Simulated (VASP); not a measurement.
A run of VASP 6.6.1:

The input INCAR:

```
SYSTEM = GaNi
ALGO = Normal ; EDIFF = 1E-5
ENCUT = 520 ; GGA = PE
IBRION = 0 ; ISIF = 2
ISMEAR = -1 ; ISYM = 0
LANGEVIN_GAMMA = 30 30 ; LASPH = .TRUE.
LCHARG = .FALSE. ; LREAL = Auto
LWAVE = .FALSE. ; MDALGO = 3
NELM = 100 ; NELMIN = 4
NSW = 40 ; POTIM = 3.0
PREC = Accurate ; RANDOM_SEED = 51917 0 0
SIGMA = 0.05 ; TEBEG = 300.0
TEEND = 300.0
```

Contents of KPOINTS:

```
Automatic mesh
0
Gamma
  1 1 1
  0.25 0.25 0.25
```

The input POSCAR:

```
GaNi
1.0
    6.9154800000      0.0717050000      0.0489680000
    0.0717050000      6.8739750000     -0.0793040000
    0.0489680000     -0.0793040000      6.7764480000
Ga Ni
12 12
Direct
    0.7129796814      0.9029824199      0.6402770313
    0.0377703086      0.0141489289      0.8171492344
    0.3182953396      0.2932015214      0.6388530656
    0.4985692850      0.6032150110      0.6263046086
    0.2089379767      0.9055390359      0.4531422266
    0.5201211967      0.6934231052      0.0460862710
    0.8504317475      0.8880981269      0.2473984589
    0.8852994301      0.6613852794      0.8777035090
    0.7082525889      0.3453162199      0.1111280519
    0.3826977926      0.0988462748      0.0753881679
    0.9389798950      0.2586821156      0.5192661317
    0.0792252561      0.3439532407      0.1599811960
    0.0118487391      0.3669549572      0.8323558884
    0.3977142928      0.9866573151      0.7379387225
    0.3801690358      0.4154333012      0.9411751947
    0.1279758846      0.5893878984      0.5024798394
    0.6996053255      0.9931178006      0.9667539936
    0.2018596811      0.7188351554      0.8117714034
    0.6050591331      0.1479201239      0.3985045866
    0.4036280881      0.4267949509      0.2976333826
    0.5469598286      0.7938258345      0.3669790033
    0.8288459618      0.5365083665      0.3526381900
    0.6703911210      0.2985157345      0.7518897739
    0.1890313872      0.7234332092      0.1655834847
```

Potentials or basis: VASP PAW PBE potentials, release 64 (Ga_d, Ni).

Command:

```console
$ cat potpaw_PBE.64/Ga_d/POTCAR potpaw_PBE.64/Ni/POTCAR > POTCAR
$ mpirun -np 1 vasp_std > vasp.out
```

Hardware: 1 thread of Intel(R) Xeon(R) 6975P-C (Granite Rapids) (shared host).

Estimate the wall time of this run.

It took 36 min on 1 thread of Intel(R) Xeon(R) 6975P-C (Granite Rapids), with other jobs on the host, peak memory 0.5 GiB. Counts: scf iterations 357, k points 1, ion steps 40.
